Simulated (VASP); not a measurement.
# Au (Pm-3m) in VASP: a series of runs

Runs on Au. Level: PBE. Tasks: single point, relaxation of cell and atoms.

Everything below comes from runs of VASP 6.6.1. Logs are shortened: lines on timing, memory, paths and dates and some standing lists are left out, and cuts for length are marked.

## 1. The cell of the first run

It takes space group Pm-3m (No. 221, cubic). Conventional cell: a = 3.980 Å, b = 3.980 Å, c = 3.980 Å, α = 90.00°, β = 90.00°, γ = 90.00°. Within 3.7 Å of Au (site symmetry 4/mmm) lie 8 Au at 2.81 Å.

## 2. Single point, PBE

File INCAR:

```
ALGO = Normal
EDIFF = 1E-6
ENCUT = 500
GGA = PE
GGA_COMPAT = False
ISIF = 2
ISMEAR = 0
LASPH = True
LCHARG = False
LREAL = False
LWAVE = False
NBANDS = 24
NELM = 120
PREC = Accurate
SIGMA = 0.1
```

File KPOINTS:

```
k-points
0
Gamma
  6 6 6
```

File POSCAR:

```
Au
1.0
    3.9801441321      0.0000000000      0.0000000000
    0.0000000000      3.9801441321      0.0000000000
    0.0000000000      0.0000000000      3.9801441321
Au
3
Direct
    0.0000000000      0.5000000000      0.5000000000
    0.5000000000      0.0000000000      0.5000000000
    0.5000000000      0.5000000000      0.0000000000
```

Potentials or basis: VASP PAW PBE potentials, release 64 (Au).

On the command line:

```console
$ cat potpaw_PBE.64/Au/POTCAR > POTCAR
$ mpirun -np 1 vasp_std > vasp.out
```

OUTCAR:

```text
EDIFF = 1E-6
   ENCUT = 500
   GGA = PE
   ISIF = 2
   ISMEAR = 0
   LASPH = True
   LREAL = False
   NELM = 120
   PREC = Accurate

 ion  position               nearest neighbor table
   1  0.000  0.500  0.500-   2 2.81   3 2.81   3 2.81   2 2.81   2 2.81   3 2.81   3 2.81   2 2.81

   2  0.500  0.000  0.500-   1 2.81   3 2.81   3 2.81   1 2.81   3 2.81   3 2.81   1 2.81   1 2.81

   3  0.500  0.500  0.000-   1 2.81   2 2.81   1 2.81   2 2.81   2 2.81   2 2.81   1 2.81   1 2.81

  LATTYP: Found a simple cubic cell.
 ALAT       =     3.9801441321

  Lattice vectors:

 A1 = (   3.9801441321,   0.0000000000,   0.0000000000)
 A2 = (   0.0000000000,   3.9801441321,   0.0000000000)
 A3 = (   0.0000000000,   0.0000000000,   3.9801441321)

Analysis of symmetry for initial positions (statically):
=====================================================================
 Subroutine PRICEL returns:
 Original cell was already a primitive cell.

 Routine SETGRP: Setting up the symmetry group for a
 simple cubic supercell.

 Subroutine GETGRP returns: Found 48 space group operations
 (whereof 48 operations were pure point group operations)
 out of a pool of 48 trial point group operations.

The static configuration has the point symmetry O_h .

Analysis of symmetry for dynamics (positions and initial velocities):
=====================================================================
 Subroutine PRICEL returns:
 Original cell was already a primitive cell.

 Routine SETGRP: Setting up the symmetry group for a
 simple cubic supercell.

 Subroutine GETGRP returns: Found 48 space group operations
 (whereof 48 operations were pure point group operations)
 out of a pool of 48 trial point group operations.

The dynamic configuration has the point symmetry O_h .

 Subroutine INISYM returns: Found 48 space group operations
 (whereof 48 operations are pure point group operations),
 and found     1 'primitive' translations

----------------------------------------------------------------------------------------

                                     Primitive cell

  volume of cell :      63.0516

  direct lattice vectors                    reciprocal lattice vectors
     3.980144132  0.000000000  0.000000000     0.251247183  0.000000000  0.000000000
     0.000000000  3.980144132  0.000000000     0.000000000  0.251247183  0.000000000
     0.000000000  0.000000000  3.980144132     0.000000000  0.000000000  0.251247183

  length of vectors
     3.980144132  3.980144132  3.980144132     0.251247183  0.251247183  0.251247183

  position of ions in fractional coordinates (direct lattice)
     0.000000000  0.500000000  0.500000000
     0.500000000  0.000000000  0.500000000
     0.500000000  0.500000000  0.000000000

  ion indices of the primitive-cell ions
   primitive index   ion index
                 1           1
                 2           2
                 3           3

----------------------------------------------------------------------------------------

 KPOINTS: k-points

Automatic generation of k-mesh.
 Grid dimensions read from file:
 generate k-points for:    6    6    6

 Generating k-lattice:

  Cartesian coordinates                     Fractional coordinates (reciprocal lattice)
     0.041874530  0.000000000  0.000000000     0.166666667  0.000000000  0.000000000
     0.000000000  0.041874530  0.000000000     0.000000000  0.166666667  0.000000000
     0.000000000  0.000000000  0.041874530     0.000000000  0.000000000  0.166666667

  Length of vectors
     0.041874530  0.041874530  0.041874530

  Shift w.r.t. Gamma in fractional coordinates (k-lattice)
     0.000000000  0.000000000  0.000000000

 Subroutine IBZKPT returns following result:
 ===========================================

 Found     20 irreducible k-points:

 Following reciprocal coordinates:
            Coordinates               Weight
  0.000000  0.000000  0.000000      1.000000
  0.166667  0.000000  0.000000      6.000000
  0.333333  0.000000  0.000000      6.000000
  0.500000  0.000000  0.000000      3.000000
  0.166667  0.166667  0.000000     12.000000
  0.333333  0.166667  0.000000     24.000000
[... 12 lines left out ...]
  0.500000  0.500000  0.333333      6.000000
  0.500000  0.500000  0.500000      1.000000
   k-points           NKPTS =     20   k-points in BZ     NKDIM =     20   number of bands    NBANDS=     24
   number of dos      NEDOS =    301   number of ions     NIONS =      3
   total plane-waves  NPLWV =  27000
   dimension x,y,z NGX =    30 NGY =   30 NGZ =   30
   dimension x,y,z NGXF=    60 NGYF=   60 NGZF=   60
   ions per type =               3
   NGX,Y,Z   is equivalent  to a cutoff of  12.53, 12.53, 12.53 a.u.
   NGXF,Y,Z  is equivalent  to a cutoff of  25.06, 25.06, 25.06 a.u.
 SYSTEM =  unknown system
   PREC   = accura    normal or accurate (medium, high low for compatibility)
   ISTART =      0    job   : 0-new  1-cont  2-samecut
   ICHARG =      2    charge: 1-file 2-atom 10-const
   ISPIN  =      1    spin polarized calculation?
   LNONCOLLINEAR =      F non collinear calculations
   LSORBIT =      F    spin-orbit coupling
   LASPH  =      T    aspherical Exc in radial PAW
   ENCUT  =  500.0 eV  36.75 Ry    6.06 a.u.   7.26  7.26  7.26*2*pi/ulx,y,z
   NELM   =    120;   NELMIN=  2; NELMDL= -5     # of ELM steps
   EDIFF  = 0.1E-05   stopping-criterion for ELM
   LREAL  =      F    real-space projection
   EDIFFG = 0.1E-04   stopping-criterion for IOM
   NSW    =      0    number of steps for IOM
   IBRION =     -1    ionic relax: 0-MD 1-quasi-New 2-CG
   NFREE  =      0    steps in history (QN), initial steepest desc. (CG)
   ISIF   =      2    stress and relaxation
   ISYM   =      2    0-nonsym 1-usesym 2-fastsym
   POTIM  = 0.5000    time-step for ionic-motion
   TEBEG  =    0.0;   TEEND  =   0.0 temperature during run
   PSTRESS=    0.0 pullay stress
   NELECT =      33.0000    total number of electrons
   NUPDOWN=      -1.0000    fix difference up-down
   EMIN   =  10.00;   EMAX   =-10.00  energy-range for DOS
   EFERMI =   0.00;   METHOD = LEGACY
   ISMEAR =     0;   SIGMA  =   0.10  broadening in eV -4-tet -1-fermi 0-gaus
   EFERMI_NEDOS =   21; number of points for ismear=-14 and -15
   IALGO  =     38    algorithm
   IMIX   =      4    mixing-type and parameters
     AMIX     =   0.40;   BMIX     =  1.00
     AMIX_MAG =   1.60;   BMIX_MAG =  1.00
  volume/ion in A,a.u.               =      21.02       141.83
  Fermi-wavevector in a.u.,A,eV,Ry     =   1.319311  2.493137 23.682067  1.740583
  Thomas-Fermi vector in A             =   2.449219
   LORBIT       =      0    0 simple, 1 ext, 2 COOP (PROOUT), +10 PAW based schemes
   GGA     = PE    functional components
   LHFCALC =     F    Hartree Fock is set to
   AEXX    =    0.0000 exact exchange contribution
   IVDW    =     0    specifies the selected vdW correction
   LEPSILON=     F    determine dielectric tensor
   LRPA    =     F    only Hartree local field effects (RPA)
 non-spin polarized calculation
 Gauss-broadening in eV      SIGMA  =   0.10
  energy-cutoff  :      500.00
  volume of cell :       63.05
 maximum number of plane-waves:      1628
 NGX is ok and might be reduce to    30
   NGX = 15   NGY = 15   NGZ = 15

 number of electron      33.0000008 magnetization

 Free energy of the ion-electron system (eV)
  ---------------------------------------------------
  ext. energy  EPLUGINS =         0.00000000
  ---------------------------------------------------
  free energy    TOTEN  =        -9.42751541 eV

  energy without entropy =       -9.41855035  energy(sigma->0) =       -9.42303288

 E-fermi :   6.2305     XC(G=0): -11.2479

 val. band max:        5.9164566258   @ k =   0.5000   0.5000   0.5000
 cond. band min:       6.2343060814   @ k =   0.3333   0.1667   0.1667
 fundamental gap:      0.3178494557
 Fermi energy:         6.2304656320

 k-point     1 :       0.0000    0.0000    0.0000
  band No.  band energies     occupation
      1      -2.1904      2.00000
      2       0.2750      2.00000
      3       0.5721      2.00000
      4       0.5721      2.00000
      5       0.5721      2.00000
      6       1.0932      2.00000
[... 16 lines left out ...]
     23      18.9942      0.00000
     24      18.9942      0.00000

 k-point     2 :       0.1667    0.0000    0.0000
  band No.  band energies     occupation
      1      -1.8879      2.00000
      2       0.4707      2.00000
      3       0.6272      2.00000
      4       0.7511      2.00000
      5       0.7511      2.00000
      6       1.1403      2.00000
[... 16 lines left out ...]
     23      17.9081      0.00000
     24      18.4366      0.00000

 k-point     3 :       0.3333    0.0000    0.0000
  band No.  band energies     occupation
      1      -1.1145      2.00000
      2       0.7479      2.00000
      3       0.8653      2.00000
      4       1.2725      2.00000
      5       1.2725      2.00000
      6       1.4220      2.00000
[... 16 lines left out ...]
     23      16.9981      0.00000
     24      16.9981      0.00000

 k-point     4 :       0.5000    0.0000    0.0000
  band No.  band energies     occupation
      1      -0.5673      2.00000
      2       0.8147      2.00000
      3       1.0064      2.00000
      4       1.9058      2.00000
      5       1.9058      2.00000
      6       1.9874      2.00000
[... 16 lines left out ...]
     23      15.9636      0.00000
     24      15.9636      0.00000

 k-point     5 :       0.1667    0.1667    0.0000
  band No.  band energies     occupation
      1      -1.6009      2.00000
      2       0.6676      2.00000
      3       0.7108      2.00000
      4       0.8759      2.00000
      5       0.9014      2.00000
      6       1.2724      2.00000
[... 16 lines left out ...]
     23      17.2769      0.00000
     24      18.4655      0.00000

 k-point     6 :       0.3333    0.1667    0.0000
  band No.  band energies     occupation
      1      -0.8579      2.00000
      2       0.8632      2.00000
      3       1.0862      2.00000
      4       1.2003      2.00000
      5       1.3847      2.00000
      6       1.6193      2.00000
[... 16 lines left out ...]
     23      17.2404      0.00000
     24      18.4541      0.00000
[... 271 lines left out ...]
 k-point    17 :       0.3333    0.3333    0.3333
  band No.  band energies     occupation
      1      -0.1635      2.00000
      2       0.7771      2.00000
      3       0.7771      2.00000
      4       1.3910      2.00000
      5       2.0380      2.00000
      6       2.0380      2.00000
[... 16 lines left out ...]
     23      16.8539      0.00000
     24      22.0155      0.00000

 k-point    18 :       0.5000    0.3333    0.3333
  band No.  band energies     occupation
      1       0.0560      2.00000
      2       0.3692      2.00000
      3       0.6689      2.00000
      4       1.2716      2.00000
      5       1.9662      2.00000
      6       2.0758      2.00000
[... 16 lines left out ...]
     23      15.9900      0.00000
     24      22.3486      0.00000

 k-point    19 :       0.5000    0.5000    0.3333
  band No.  band energies     occupation
      1       0.2167      2.00000
      2       0.2167      2.00000
      3       0.2399      2.00000
      4       1.1202      2.00000
      5       2.0883      2.00000
      6       2.0883      2.00000
[... 16 lines left out ...]
     23      15.3344      0.00000
     24      22.5161      0.00000

 k-point    20 :       0.5000    0.5000    0.5000
  band No.  band energies     occupation
      1       0.0639      2.00000
      2       0.0639      2.00000
      3       0.0639      2.00000
      4       0.9588      2.00000
      5       2.0969      2.00000
      6       2.0969      2.00000
[... 16 lines left out ...]
     23      14.8364      0.00000
     24      22.3849      0.00000

------------------------ aborting loop because EDIFF is reached ----------------------------------------

  FORCE on cell =-STRESS in cart. coord.  units (eV):
  Direction    XX          YY          ZZ          XY          YZ          ZX
  --------------------------------------------------------------------------------------
  -------------------------------------------------------------------------------------
  Total        0.0140826      0.0140826      0.0140826      0.0000000      0.0000000      0.0000000
  in kB        0.3578466      0.3578466      0.3578466      0.0000000      0.0000000      0.0000000
  external PRESSURE =       0.3578466 kB  Pullay stress =       0.0000000 kB

 VOLUME and BASIS-vectors are now :
 -----------------------------------------------------------------------------
  energy-cutoff  :      500.00
  volume of cell :       63.05
      direct lattice vectors                 reciprocal lattice vectors
     3.980144132  0.000000000  0.000000000     0.251247183  0.000000000  0.000000000
     0.000000000  3.980144132  0.000000000     0.000000000  0.251247183  0.000000000
     0.000000000  0.000000000  3.980144132     0.000000000  0.000000000  0.251247183

 POSITION                                       TOTAL-FORCE (eV/Angst)
 -----------------------------------------------------------------------------------
      0.00000      1.99007      1.99007         0.000000      0.000000      0.000000
      1.99007      0.00000      1.99007         0.000000      0.000000      0.000000
      1.99007      1.99007      0.00000         0.000000      0.000000      0.000000
 -----------------------------------------------------------------------------------
    total drift:                                0.000000      0.000000     -0.000000

  FREE ENERGIE OF THE ION-ELECTRON SYSTEM (eV)
  ---------------------------------------------------
  free  energy   TOTEN  =        -9.4275154149 eV

  energy  without entropy=       -9.4185503547  energy(sigma->0) =       -9.42303288
```

Wall time 34 s (1 thread of Intel Xeon 8259CL, shared host); peak memory 0.17 GiB.

Results:

| Item | Value |
| --- | --- |
| Free energy | -9.4275 eV |
| Pressure | 0.0 GPa |

Levels at points of the mesh, in eV from the Fermi level:
| k point | band 12 | band 13 | band 14 | band 15 | band 16 | band 17 | band 18 | band 19 | band 20 | band 21 |
| --- | --- | --- | --- | --- | --- | --- | --- | --- | --- | --- |
| (0.00, 0.00, 0.00) | -1.91 | -1.07 | -0.77 | -0.77 | -0.77 | 3.19 | 3.19 | 3.19 | 6.82 | 6.82 |
| (0.50, 0.00, 0.00) | -2.95 | -2.55 | -2.55 | -2.43 | -1.82 | -0.76 | 6.75 | 6.75 | 6.76 | 8.64 |
| (0.50, 0.50, 0.00) | -3.06 | -3.01 | -2.52 | -2.13 | -1.91 | 1.15 | 1.15 | 1.51 | 9.75 | 10.64 |
| (0.50, 0.50, 0.50) | -2.19 | -1.08 | -1.08 | -1.08 | -0.31 | 1.65 | 1.65 | 1.65 | 3.67 | 3.67 |

Caveat: spin-orbit coupling is left out, which moves the levels of the heavy elements.

## 3. Relaxation of cell and atoms, PBE

This run uses another cell than the first one, of 22.33 Å³/atom, 1.063 times its volume.

File INCAR:

```
SYSTEM = Au
PREC = Accurate ; ENCUT = 500
EDIFF = 1E-7 ; ISMEAR = 0
SIGMA = 0.1 ; LREAL = .False.
LASPH = .True. ; NELM = 120
ALGO = Normal ; ISIF = 3
LWAVE = .False. ; LCHARG = .False.
GGA = PE ; IBRION = 2
NSW = 90 ; EDIFFG = -0.0325
GGA_COMPAT = .False. ; NELMIN = 4
```

File KPOINTS:

```
Automatic mesh
0
Gamma
  6 6 6
  0 0 0
```

File POSCAR:

```
Au
1.0
    4.0615496088      0.0000000000      0.0000000000
    0.0000000000      4.0615496088      0.0000000000
    0.0000000000      0.0000000000      4.0615496088
Au
3
Direct
    0.0000000000      0.5000000000      0.5000000000
    0.5000000000      0.0000000000      0.5000000000
    0.5000000000      0.5000000000      0.0000000000
```

Potentials or basis: VASP PAW PBE potentials, release 64 (Au).

On the command line:

```console
$ cat potpaw_PBE.64/Au/POTCAR > POTCAR
$ mpirun -np 1 vasp_std > vasp.out
```

Wall time 97 s (1 thread of Intel Xeon 8259CL, shared host); peak memory 0.18 GiB.

It converged, with:

- Free energy: -9.4302 eV
- Relaxed volume: 21.03 Å³/atom
- Relaxed cell: a = 3.981 Å, b = 3.981 Å, c = 3.981 Å, α = 90.00°, β = 90.00°, γ = 90.00°
- Space group after relaxing (to 0.05 Å): Pm-3m (No. 221)
- Energy gained by relaxing: 24.6 meV/atom
- Ionic steps: 3
- Pressure after relaxing: -0.1 GPa

Step by step:
| step | energy change (eV) | largest force (eV/Å) | pressure (GPa) | volume (Å³) |
| --- | --- | --- | --- | --- |
| 1 | 0.0000 | 0.0000 | -5.61 | 67.00 |
| 2 | -0.0038 | 0.0000 | 7.11 | 59.70 |
| 3 | -0.0739 | 0.0000 | -0.06 | 63.10 |

Final structure:
```
Au
1.0
     3.98110    0.00000    0.00000
     0.00000    3.98110    0.00000
     0.00000    0.00000    3.98110
Au
3
Direct
  0.00000 0.50000 0.50000
  0.50000 0.00000 0.50000
  0.50000 0.50000 0.00000
```

Levels at points of the mesh, in eV from the Fermi level:
| k point | band 13 | band 14 | band 15 | band 16 | band 17 | band 18 | band 19 | band 20 |
| --- | --- | --- | --- | --- | --- | --- | --- | --- |
| (0.00, 0.00, 0.00) | -1.07 | -0.77 | -0.77 | -0.77 | 3.19 | 3.19 | 3.19 | 6.81 |
| (0.50, 0.00, 0.00) | -2.55 | -2.55 | -2.43 | -1.82 | -0.77 | 6.75 | 6.75 | 6.75 |
| (0.50, 0.50, 0.00) | -3.01 | -2.52 | -2.13 | -1.91 | 1.15 | 1.15 | 1.51 | 9.74 |
| (0.50, 0.50, 0.50) | -1.08 | -1.08 | -1.08 | -0.31 | 1.65 | 1.65 | 1.65 | 3.67 |

Caveat: spin-orbit coupling is left out, which moves the levels of the heavy elements.
